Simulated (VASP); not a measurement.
Input of a VASP 6.6.1 run:

Contents of INCAR:

```
ALGO     = Normal         # electronic algorithm
EDIFF    = 1E-7           # SCF threshold, eV
ENCUT    = 520            # plane-wave cutoff, eV
ISIF     = 2              # what is computed and relaxed
ISMEAR   = -1             # smearing method
LASPH    = True           # aspherical terms in the spheres
LCHARG   = False          # write CHGCAR
LREAL    = Auto         
LWAVE    = False          # write WAVECAR
NBANDS   = 30             # bands
NELM     = 100            # most SCF steps
PREC     = Accurate       # precision mode
SIGMA    = 0.05           # smearing width, eV
```

File KPOINTS:

```
k-points
0
Gamma
  5 6 4
```

The input POSCAR:

```
Be16H
1.0
   -2.2900000000     -3.9663960000      0.0000000000
    3.4350000000     -1.9831980000      0.0000000000
    0.0000000000      0.0000000000      7.1768600000
Be H
16 1
Direct
    0.7481960106      0.4985525078     -0.0004033798
    0.4994039505      0.3334035070      0.2482456116
    0.7387537270      0.4947822518      0.4960209618
    0.4994046250      0.3333058490      0.7512793896
    0.4994062813      0.0041220915      0.0036624652
    0.2513187598      0.8342189112      0.2489290581
    0.4993921345      0.0015752513      0.5008714117
    0.2559290559      0.8387690067      0.7542336063
    0.2506036834      0.4985541295     -0.0004019864
   -0.0005912844      0.3320905266      0.2466805818
    0.2600617475      0.4948679481      0.4960273713
   -0.0005871330      0.3217433670      0.7535840186
   -0.0005986883     -0.0067251808      0.0019620001
    0.7474999065      0.8342139115      0.2489333775
   -0.0005607286      0.0090934298      0.4962887670
    0.7428915132      0.8387710525      0.7542327703
   -0.0006445272      0.6599877824      0.5828718966
```

Potentials or basis: VASP PAW LDA potentials, release 64 (Be, H).

The run is started by

```bash
$ cat potpaw_LDA.64/Be/POTCAR potpaw_LDA.64/H/POTCAR > POTCAR
$ mpirun -np 1 vasp_std > vasp.out
```

Question: What does it give for the pressure?

Answer: -5.0 GPa.

Question: Predict the largest force.

Answer: 0.734 eV/Å.

Forces in eV/Å, atoms in the order of the input:
```
Be   0.004 -0.001 -0.051
Be  -0.014  0.008 -0.052
Be   0.002 -0.051 -0.065
Be  -0.018  0.010 -0.049
Be  -0.005  0.003 -0.025
Be  -0.003  0.013 -0.006
Be   0.009 -0.006 -0.039
Be   0.002 -0.022 -0.061
Be   0.002 -0.003 -0.051
Be   0.037 -0.021 -0.022
Be   0.045  0.024 -0.065
Be   0.005 -0.003 -0.080
Be   0.002 -0.001 -0.032
Be  -0.013 -0.004 -0.006
Be  -0.039  0.023 -0.067
Be   0.020  0.010 -0.061
H   -0.037  0.021  0.732
```

The LDA single point behind this (17 atoms in its input) took 8.4 min of wall time on one MPI rank of Intel Xeon Platinum 8259CL (Skylake/Cascade Lake). The host was shared, so the time is rough.
